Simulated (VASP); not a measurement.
A run of VASP 6.6.1 is set up as follows.

File INCAR:

```
PREC = Accurate
ENCUT = 600
EDIFF = 1E-6
ISMEAR = -1
SIGMA = 0.15
LREAL = False
LASPH = True
NELM = 120
ALGO = Normal
ISIF = 2
LWAVE = False
LCHARG = False
NBANDS = 26
GGA_COMPAT = False
```

File KPOINTS:

```
Automatic mesh
0
Gamma
  5 5 5
```

POSCAR

```
SrIrO3
1.0
    3.9098618394      0.0000000000      0.0000000000
    0.0000000000      3.9098618394      0.0000000000
    0.0000000000      0.0000000000      3.9098618394
Sr Ir O
1 1 3
Direct
    0.0000000000      0.0000000000      0.0000000000
    0.5000000000      0.5000000000      0.5000000000
    0.5000000000      0.5000000000      0.0000000000
    0.5000000000      0.0000000000      0.5000000000
    0.0000000000      0.5000000000      0.5000000000
```

Potentials or basis: VASP PAW LDA potentials, release 64 (Sr_sv, Ir, O).

Launch:

```sh
$ cat potpaw_LDA.64/Sr_sv/POTCAR potpaw_LDA.64/Ir/POTCAR potpaw_LDA.64/O/POTCAR > POTCAR
$ mpirun -np 1 vasp_std > vasp.out
```

Task: Estimate the band gap on the k mesh.

Result: Zero (an odd number of electrons rules out a gap without spin polarisation).

Task: Predict the pressure.

Result: 2.6 GPa.

Caveat: spin-orbit coupling is left out, which moves the levels of the heavy elements; an odd number of electrons without spin polarisation forces a metal; a magnetic or distorted state may lie lower.

Time and hardware: the LDA single point behind this (5 atoms in its input) took 10 s on one MPI rank of Intel Xeon (Emerald Rapids). The host was shared with other jobs, which can slow a run.
